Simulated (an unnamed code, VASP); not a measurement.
NbTe8Mo3: VASP beside the unnamed code

Contents of INCAR:

```
SYSTEM = NbTe8Mo3
PREC     = Accurate       ! precision mode
ENCUT    = 520            ! plane-wave cutoff, eV
EDIFF    = 1E-6           ! SCF threshold, eV
ISMEAR   = 0              ! smearing method
SIGMA    = 0.1            ! smearing width, eV
LREAL    = .False.        ! projectors in reciprocal space
LASPH    = .True.         ! aspherical terms in the spheres
NELM     = 150            ! most SCF steps
ALGO     = Normal         ! electronic algorithm
ISIF     = 2              ! what is computed and relaxed
LWAVE    = .False.        ! write WAVECAR
LCHARG   = .True.         ! write CHGCAR
ISPIN    = 2              ! spin polarisation
MAGMOM   = 1 0 0 0 0 0 0 0 0 1 1 1 ! initial moments
LORBIT   = 11             ! projections on sites
LMAXMIX  = 4              ! l up to which the mixer works
GGA      = PE             ! functional
LELF     = .True.         ! ELF
LVHAR    = .True.       
NBANDS   = 68             ! bands
```

Contents of KPOINTS:

```
regular mesh
0
Gamma
  6 6 1
  0 0 0
```

Contents of POSCAR:

```
NbTe8Mo3
1.0
    3.5584073124      0.0000000000      0.0000000000
   -1.7792036562      3.0816711295      0.0000000000
    0.0000000000      0.0000000000     30.4554537016
Nb Te Mo
1 8 3
Direct
    0.0000000000      0.0000000000      0.0000000000
    0.6666666667      0.3333333333      0.1887146214
    0.6666666667      0.3333333333      0.4397024813
    0.6666666667      0.3333333333      0.6907123583
    0.6666666667      0.3333333333      0.9376376724
    0.3333333333      0.6666666667      0.0623623276
    0.3333333333      0.6666666667      0.3092876417
    0.3333333333      0.6666666667      0.5602975187
    0.3333333333      0.6666666667      0.8112853786
    0.0000000000      0.0000000000      0.2490434221
    0.0000000000      0.0000000000      0.5000000000
    0.0000000000      0.0000000000      0.7509565779
```

Input for the unnamed code:

```yaml
crystal:
  lattice:
    - [3.5584073124, 0.0, 0.0]
    - [-1.7792036562, 3.0816711295, 0.0]
    - [0.0, 0.0, 30.4554537016]
  atoms:
    - { symbol: Nb, position: [0.0, 0.0, 0.0], spin: 1.0 }
    - { symbol: Te, position: [0.6666666667, 0.3333333333, 0.1887146214] }
    - { symbol: Te, position: [0.6666666667, 0.3333333333, 0.4397024813] }
    - { symbol: Te, position: [0.6666666667, 0.3333333333, 0.6907123583] }
    - { symbol: Te, position: [0.6666666667, 0.3333333333, 0.9376376724] }
    - { symbol: Te, position: [0.3333333333, 0.6666666667, 0.0623623276] }
    - { symbol: Te, position: [0.3333333333, 0.6666666667, 0.3092876417] }
    - { symbol: Te, position: [0.3333333333, 0.6666666667, 0.5602975187] }
    - { symbol: Te, position: [0.3333333333, 0.6666666667, 0.8112853786] }
    - { symbol: Mo, position: [0.0, 0.0, 0.2490434221], spin: 1.0 }
    - { symbol: Mo, position: [0.0, 0.0, 0.5], spin: 1.0 }
    - { symbol: Mo, position: [0.0, 0.0, 0.7509565779], spin: 1.0 }
basis:
  ecutwfc: 420
kpoints:
  mp_grid: { grid: [6, 6, 1] }
hamiltonian:
  xc: pbe
scf:
  occupations: { method: gaussian, width: 0.1 }
  lower_state_search: "off"
output:
  forces: true
  stress: true
  eigenvalues: true
  populations: true
magnetization:
  spin_polarized: true
```

Alike in both runs: task single point; functional PBE; k mesh 6 × 6 × 1; occupations gaussian, width 0.1 eV; collinear spin.

|  | VASP | unnamed code |
| --- | --- | --- |
| version | VASP 6.6.1 | unnamed code |
| potentials or method | VASP PAW PBE potentials, release 64 (Nb_sv, Te, Mo_sv) | scalar-relativistic, plane waves, PAW |
| plane-wave cutoff (eV) | 520 | 420 |
| valence electrons in the cell | 103 | 183 |

|  | VASP | unnamed code | unnamed code less VASP |
| --- | --- | --- | --- |
| gap on the k mesh at the Fermi level (eV) | none | none | - |
| pressure (GPa) | 0.0 | 0.1 | +0.02 |
| traceless stress, the component that is largest in VASP (GPa) | 0.33 | 0.28 | -0.048 |
| rms of the force components (eV/Å) | 0.017 | 0.012 | -0.0048 |
| net moment per atom (μB) | 0.00 | 0.00 | 0.000 |

Atom by atom the forces differ by 0.005 eV/Å (rms over components). A gap of «none» marks a metal or a gap that the smearing closes. VASP's potentials hold 103 valence electrons a cell and the unnamed code's 183, so a difference there can come from the potentials and not from the codes. The unnamed code's warnings: seeded moment not kept.

Spin-orbit coupling is off throughout.

Run times:

- unnamed code: 28 s of wall time on 4 threads of an Intel Xeon at 2.7 GHz, started by `dft run input.yaml --threads 4 --pin off --max-ram 8192MiB --backend cpu --events-out ev --progress --plain --runs-dir out`.

Each time is that of a single run on a shared host, so it is rough. A run may also have computed things that aren't shown. The unnamed code was a development build. These times show the scale of the cost.
